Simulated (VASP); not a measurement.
# MoS2 (R-3m) in VASP: notebook, part 2 of 2

VASP 6.6.1. Earlier steps stand in the parts before.

**3. Single point, PBEsol+D4**

INCAR reads:

```
PREC     = Accurate       # precision mode
ENCUT    = 500            # plane-wave cutoff, eV
EDIFF    = 1E-6           # SCF threshold, eV
ISMEAR   = -1             # smearing method
SIGMA    = 0.02           # smearing width, eV
LREAL    = False          # projectors in reciprocal space
LASPH    = True           # aspherical terms in the spheres
NELM     = 120            # most SCF steps
ALGO     = Normal         # electronic algorithm
ISIF     = 2              # what is computed and relaxed
LWAVE    = False          # write WAVECAR
LCHARG   = False          # write CHGCAR
GGA      = PS             # functional
IVDW     = 13             # dispersion correction
NBANDS   = 20             # bands
GGA_COMPAT= False
```

KPOINTS reads:

```
regular mesh
0
Gamma
  6 6 6
```

POSCAR reads:

```
MoS2
1.0
    1.5965300489      0.9217570535      6.0772313985
   -1.5965300489      0.9217570535      6.0772313985
    0.0000000000     -1.8435141070      6.0772313985
Mo S
1 2
Direct
    0.0000000000      0.0000000000      0.0000000000
    0.2474267338      0.2474267338      0.2474267338
    0.7525732662      0.7525732662      0.7525732662
```

Potentials or basis: VASP PAW PBE potentials, release 64 (Mo_sv, S).

Launch:

```console
cat potpaw_PBE.64/Mo_sv/POTCAR potpaw_PBE.64/S/POTCAR > POTCAR
mpirun -np 1 vasp_std > vasp.out
```

OUTCAR:

```text
PREC = Accurate
   ENCUT = 500
   EDIFF = 1E-6
   ISMEAR = -1
   LREAL = False
   LASPH = True
   NELM = 120
   ISIF = 2
   GGA = PS
   IVDW = 13

 ion  position               nearest neighbor table
   1  0.000  0.000  0.000-   3 2.42   2 2.42   3 2.42   3 2.42   2 2.42   2 2.42
   2  0.247  0.247  0.247-   1 2.42   1 2.42   1 2.42
   3  0.753  0.753  0.753-   1 2.42   1 2.42   1 2.42

  LATTYP: Found a trigonal (rhomboedric) cell.
 ALAT       =     6.3506917524
 COS(alpha) =     0.8736014411

  Lattice vectors:

 A1 = (   1.5965300489,   0.9217570535,   6.0772313985)
 A2 = (  -1.5965300489,   0.9217570535,   6.0772313985)
 A3 = (   0.0000000000,  -1.8435141070,   6.0772313985)

Analysis of symmetry for initial positions (statically):
=====================================================================
 Subroutine PRICEL returns:
 Original cell was already a primitive cell.

 Routine SETGRP: Setting up the symmetry group for a
 trigonal (rhombohedral) supercell.

 Subroutine GETGRP returns: Found 12 space group operations
 (whereof 12 operations were pure point group operations)
 out of a pool of 12 trial point group operations.

The static configuration has the point symmetry D_3d.

Analysis of symmetry for dynamics (positions and initial velocities):
=====================================================================
 Subroutine PRICEL returns:
 Original cell was already a primitive cell.

 Routine SETGRP: Setting up the symmetry group for a
 trigonal (rhombohedral) supercell.

 Subroutine GETGRP returns: Found 12 space group operations
 (whereof 12 operations were pure point group operations)
 out of a pool of 12 trial point group operations.

The dynamic configuration has the point symmetry D_3d.

 Subroutine INISYM returns: Found 12 space group operations
 (whereof 12 operations are pure point group operations),
 and found     1 'primitive' translations

----------------------------------------------------------------------------------------

                                     Primitive cell

  volume of cell :      53.6600

  direct lattice vectors                    reciprocal lattice vectors
     1.596530049  0.921757054  6.077231399     0.313179198  0.180814094  0.054849538
    -1.596530049  0.921757054  6.077231399    -0.313179198  0.180814094  0.054849538
     0.000000000 -1.843514107  6.077231399     0.000000000 -0.361628188  0.054849538

  length of vectors
     6.350691752  6.350691752  6.350691752     0.365764157  0.365764157  0.365764157

  position of ions in fractional coordinates (direct lattice)
     0.000000000  0.000000000  0.000000000
     0.247426734  0.247426734  0.247426734
     0.752573266  0.752573266  0.752573266

  ion indices of the primitive-cell ions
   primitive index   ion index
                 1           1
                 2           2
                 3           3

----------------------------------------------------------------------------------------

 KPOINTS: regular mesh

Automatic generation of k-mesh.
 Grid dimensions read from file:
 generate k-points for:    6    6    6

 Generating k-lattice:

  Cartesian coordinates                     Fractional coordinates (reciprocal lattice)
     0.052196533  0.030135682  0.009141590     0.166666667  0.000000000 -0.000000000
    -0.052196533  0.030135682  0.009141590     0.000000000  0.166666667 -0.000000000
     0.000000000 -0.060271365  0.009141590    -0.000000000 -0.000000000  0.166666667

  Length of vectors
     0.060960693  0.060960693  0.060960693

  Shift w.r.t. Gamma in fractional coordinates (k-lattice)
     0.000000000  0.000000000  0.000000000

 Subroutine IBZKPT returns following result:
 ===========================================

 Found     32 irreducible k-points:

 Following reciprocal coordinates:
            Coordinates               Weight
  0.000000  0.000000  0.000000      1.000000
  0.166667  0.000000 -0.000000      6.000000
  0.333333  0.000000 -0.000000      6.000000
  0.500000  0.000000 -0.000000      3.000000
  0.166667  0.166667 -0.000000      6.000000
  0.333333  0.166667 -0.000000     12.000000
[... 16 lines left out ...]
  0.500000  0.500000  0.166667      6.000000
 -0.333333  0.500000  0.166667     12.000000
 [... further k-points ...]
   k-points           NKPTS =     32   k-points in BZ     NKDIM =     32   number of bands    NBANDS=     20
   number of dos      NEDOS =    301   number of ions     NIONS =      3
   total plane-waves  NPLWV = 110592
   dimension x,y,z NGX =    48 NGY =   48 NGZ =   48
   dimension x,y,z NGXF=    96 NGYF=   96 NGZF=   96
   ions per type =               1   2
   NGX,Y,Z   is equivalent  to a cutoff of  12.57, 12.57, 12.57 a.u.
   NGXF,Y,Z  is equivalent  to a cutoff of  25.13, 25.13, 25.13 a.u.
 SYSTEM =  unknown system
   PREC   = accura    normal or accurate (medium, high low for compatibility)
   ISTART =      0    job   : 0-new  1-cont  2-samecut
   ICHARG =      2    charge: 1-file 2-atom 10-const
   ISPIN  =      1    spin polarized calculation?
   LNONCOLLINEAR =      F non collinear calculations
   LSORBIT =      F    spin-orbit coupling
   LASPH  =      T    aspherical Exc in radial PAW
   ENCUT  =  500.0 eV  36.75 Ry    6.06 a.u.  11.58 11.58 11.58*2*pi/ulx,y,z
   NELM   =    120;   NELMIN=  2; NELMDL= -5     # of ELM steps
   EDIFF  = 0.1E-05   stopping-criterion for ELM
   LREAL  =      F    real-space projection
   EDIFFG = 0.1E-04   stopping-criterion for IOM
   NSW    =      0    number of steps for IOM
   IBRION =     -1    ionic relax: 0-MD 1-quasi-New 2-CG
   NFREE  =      0    steps in history (QN), initial steepest desc. (CG)
   ISIF   =      2    stress and relaxation
   ISYM   =      2    0-nonsym 1-usesym 2-fastsym
   POTIM  = 0.5000    time-step for ionic-motion
   TEBEG  =    0.0;   TEEND  =   0.0 temperature during run
   PSTRESS=    0.0 pullay stress
   NELECT =      26.0000    total number of electrons
   NUPDOWN=      -1.0000    fix difference up-down
   EMIN   =  10.00;   EMAX   =-10.00  energy-range for DOS
   EFERMI =   0.00;   METHOD = LEGACY
   ISMEAR =    -1;   SIGMA  =   0.02  broadening in eV -4-tet -1-fermi 0-gaus
   EFERMI_NEDOS =   21; number of points for ismear=-14 and -15
   IALGO  =     38    algorithm
   IMIX   =      4    mixing-type and parameters
     AMIX     =   0.40;   BMIX     =  1.00
     AMIX_MAG =   1.60;   BMIX_MAG =  1.00
  volume/ion in A,a.u.               =      17.89       120.71
  Fermi-wavevector in a.u.,A,eV,Ry     =   1.285827  2.429860 22.495194  1.653350
  Thomas-Fermi vector in A             =   2.417938
   LORBIT       =      0    0 simple, 1 ext, 2 COOP (PROOUT), +10 PAW based schemes
   GGA     = PS    functional components
   LHFCALC =     F    Hartree Fock is set to
   AEXX    =    0.0000 exact exchange contribution
   IVDW    =    13    specifies the selected vdW correction
   LEPSILON=     F    determine dielectric tensor
   LRPA    =     F    only Hartree local field effects (RPA)
 non-spin polarized calculation
  energy-cutoff  :      500.00
  volume of cell :       53.66
 maximum number of plane-waves:      1374
 NGX is ok and might be reduce to    48

 number of electron      26.0000001 magnetization

 Free energy of the ion-electron system (eV)
  ---------------------------------------------------
  ext. energy  EPLUGINS =         0.00000000
  ---------------------------------------------------
  free energy    TOTEN  =       -22.64312064 eV

  energy without entropy =      -22.64150866  energy(sigma->0) =      -22.64231465

 E-fermi :   7.3994     XC(G=0): -11.0254

 val. band max:        7.3882092872   @ k =  -0.3333   0.5000   0.3333
 cond. band min:       7.4150021419   @ k =   0.0000   0.0000   0.0000
 fundamental gap:      0.0267928547
 Fermi energy:         7.3993808033

 k-point     1 :       0.0000    0.0000    0.0000
  band No.  band energies     occupation
      1     -54.1121      2.00000
      2     -28.1931      2.00000
      3     -28.1238      2.00000
      4     -28.1238      2.00000
      5      -7.4137      2.00000
      6      -5.8027      2.00000
[... 12 lines left out ...]
     19      14.0291      0.00000
[... 513 lines left out ...]
      4     -28.1200      2.00000
      5      -5.5387      2.00000
      6      -5.1405      2.00000
[... 12 lines left out ...]
     19      14.3087      0.00000
     20      15.9608      0.00000

 [... further k-points ...]

------------------------ aborting loop because EDIFF is reached ----------------------------------------

  DFT-D4 for vdW energy calculation

  Edisp (eV):   -0.73386

  FORCE on cell =-STRESS in cart. coord.  units (eV):
  Direction    XX          YY          ZZ          XY          YZ          ZX
  --------------------------------------------------------------------------------------
  -------------------------------------------------------------------------------------
  Total      -1.92807    -1.92807    -1.08974     0.00000    -0.00000     0.00000
  in kB     -57.56837   -57.56837   -32.53733     0.00000    -0.00000     0.00000
  external pressure =      -49.22 kB  Pullay stress =        0.00 kB

 VOLUME and BASIS-vectors are now :
 -----------------------------------------------------------------------------
  energy-cutoff  :      500.00
  volume of cell :       53.66
      direct lattice vectors                 reciprocal lattice vectors
     1.596530049  0.921757054  6.077231399     0.313179198  0.180814094  0.054849538
    -1.596530049  0.921757054  6.077231399    -0.313179198  0.180814094  0.054849538
     0.000000000 -1.843514107  6.077231399     0.000000000 -0.361628188  0.054849538

 POSITION                                       TOTAL-FORCE (eV/Angst)
 -----------------------------------------------------------------------------------
      0.00000      0.00000      0.00000         0.000000     -0.000000      0.000000
      0.00000      0.00000      4.51101         0.000000      0.000000      0.081947
      0.00000      0.00000     13.72069         0.000000      0.000000     -0.081947
 -----------------------------------------------------------------------------------
    total drift:                                0.000000      0.000000      0.000000

  FREE ENERGIE OF THE ION-ELECTRON SYSTEM (eV)
  ---------------------------------------------------
  free  energy   TOTEN  =       -23.3769805950 eV

  energy  without entropy=      -23.3753686200  energy(sigma->0) =      -23.37617461
```

It took 63 s on 1 thread of Intel Xeon 8481C, shared host; peak memory 0.31 GiB.

What came out:

| Property | Result |
| --- | --- |
| Free energy | -23.3770 eV |
| Pressure | -4.9 GPa |
| Largest force | 0.082 eV/Å |
| Band gap on the k mesh | zero (bands 13 and 14 overlap by 0.63 eV) |
| Dispersion energy per atom | -0.245 eV |

Forces on the atoms (eV/Å):
```
Mo   0.000  0.000  0.000
S    0.000  0.000  0.082
S    0.000  0.000 -0.082
```

Caveat: the k points lie up to 0.38 Å⁻¹ apart, too coarse for converged energies and pressures of a metal; the PAW data sets were made with another functional, which shifts forces and pressure a little.

**4. Single point, PBEsol**

INCAR reads:

```
ALGO = Normal
EDIFF = 1E-6
ENCUT = 500
GGA = PS
GGA_COMPAT = F
ISIF = 2
ISMEAR = -1
LASPH = T
LCHARG = F
LREAL = F
LWAVE = F
NBANDS = 20
NELM = 120
PREC = Accurate
SIGMA = 0.05
```

KPOINTS reads:

```
k-points
0
Gamma
  6 6 6
```

POSCAR is that of step 3.

Launch:

```console
cat potpaw_PBE.64/Mo_sv/POTCAR potpaw_PBE.64/S/POTCAR > POTCAR
mpirun -np 1 vasp_std > vasp.out
```

Run time: 86 s. Hardware: 1 thread of Intel Xeon 8481C, shared host; peak memory 0.32 GiB.

The run converged. Its results:

```yaml
Free_energy: -22.6462 eV
Pressure: -2.8 GPa
Largest_force: 0.081 eV/Å
Band_gap_on_the_k_mesh: zero (bands 13 and 14 overlap by 0.63 eV)
```

Forces in eV/Å, atoms in the order of the input:
```
Mo   0.000  0.000  0.000
S    0.000  0.000  0.081
S    0.000  0.000 -0.081
```

Stress tensor (GPa, compression positive):
```
-3.74  0.00  0.00
 0.00 -3.74  0.00
 0.00  0.00 -1.03
```

Levels at points of the mesh, in eV from the Fermi level:
```
           k point  band 11  band 12  band 13  band 14  band 15  band 16
(0.00, 0.00, 0.00)    -1.13    -0.78    -0.78     0.00     0.00     3.36
(0.50, 0.00, 0.00)    -2.63    -1.74    -1.31     1.22     2.09     3.35
(0.50, 0.50, 0.00)    -2.64    -2.11    -1.59     1.23     1.84     3.88
(0.50, 0.50, 0.50)    -0.76    -0.76    -0.14    -0.14     0.09     3.50
```

Caveat: the k points lie up to 0.38 Å⁻¹ apart, too coarse for converged energies and pressures of a metal; the PAW data sets were made with another functional, which shifts forces and pressure a little.

**5. Single point, PBEsol**

INCAR reads:

```
ALGO = Normal ; EDIFF = 1E-6
ENCUT = 500 ; GGA = PS
GGA_COMPAT = F ; ISIF = 2
ISMEAR = 1 ; LASPH = T
LCHARG = T ; LELF = T
LREAL = F ; LVHAR = T
LWAVE = F ; NBANDS = 20
NELM = 120 ; PREC = Accurate
SIGMA = 0.5
```

KPOINTS is that of step 4.

POSCAR is that of step 4.

Launch:

```console
cat potpaw_PBE.64/Mo_sv/POTCAR potpaw_PBE.64/S/POTCAR > POTCAR
mpirun -np 1 vasp_std > vasp.out
```

Wall time 78 s (1 thread of Intel Xeon 8481C, shared host); peak memory 0.31 GiB.

Results (log left out):

```
Free energy            : -22.6264 eV
Pressure               : -3.0 GPa
Largest force          : 0.056 eV/Å
Band gap on the k mesh : zero (bands 13 and 14 overlap by 0.64 eV)
```

Forces on the atoms (eV/Å):
```
Mo   0.000  0.000  0.000
S    0.000  0.000  0.056
S    0.000  0.000 -0.056
```

Stress tensor (GPa, compression positive):
```
-4.15  0.00  0.00
 0.00 -4.15  0.00
 0.00  0.00 -0.84
```

Levels at points of the mesh, in eV from the Fermi level:
| k point | band 10 | band 11 | band 12 | band 13 | band 14 | band 15 | band 16 | band 17 |
| --- | --- | --- | --- | --- | --- | --- | --- | --- |
| (0.00, 0.00, 0.00) | -1.44 | -1.16 | -0.80 | -0.80 | -0.03 | -0.03 | 3.33 | 3.33 |
| (0.50, 0.00, 0.00) | -4.00 | -2.66 | -1.76 | -1.34 | 1.20 | 2.06 | 3.32 | 4.07 |
| (0.50, 0.50, 0.00) | -3.90 | -2.67 | -2.13 | -1.62 | 1.20 | 1.81 | 3.85 | 4.77 |
| (0.50, 0.50, 0.50) | -3.79 | -0.79 | -0.79 | -0.17 | -0.17 | 0.06 | 3.48 | 3.48 |

Caveat: the k points lie up to 0.38 Å⁻¹ apart, too coarse for converged energies and pressures of a metal; the PAW data sets were made with another functional, which shifts forces and pressure a little.

**6. Overview**

| level | smearing | gap on the mesh (eV) | pressure (GPa) | largest force (eV/Å) |
| --- | --- | --- | --- | --- |
| PBEsol | fermi-dirac 0.001 eV | none | -2.8 | 0.09 |
| PBEsol+D4 | fermi-dirac 0.02 eV | none | -4.9 | 0.08 |
| PBEsol | fermi-dirac 0.05 eV | none | -2.8 | 0.08 |
| PBEsol | methfessel-paxton 0.5 eV | none | -3.0 | 0.06 |

Alike in all rows: task single point; potentials or basis VASP PAW PBE potentials, release 64 (Mo_sv, S); no spin polarisation; cell as given; k mesh 6 × 6 × 6; cutoff (eV) 500.

Caveats: all runs use coarse meshes; the PAW data sets were made with another functional, which shifts forces and pressure a little.

Absolute energies hang on the potentials; compare differences alone.

The gap in the log of VASP goes by the Fermi energy; the results here count the filled bands.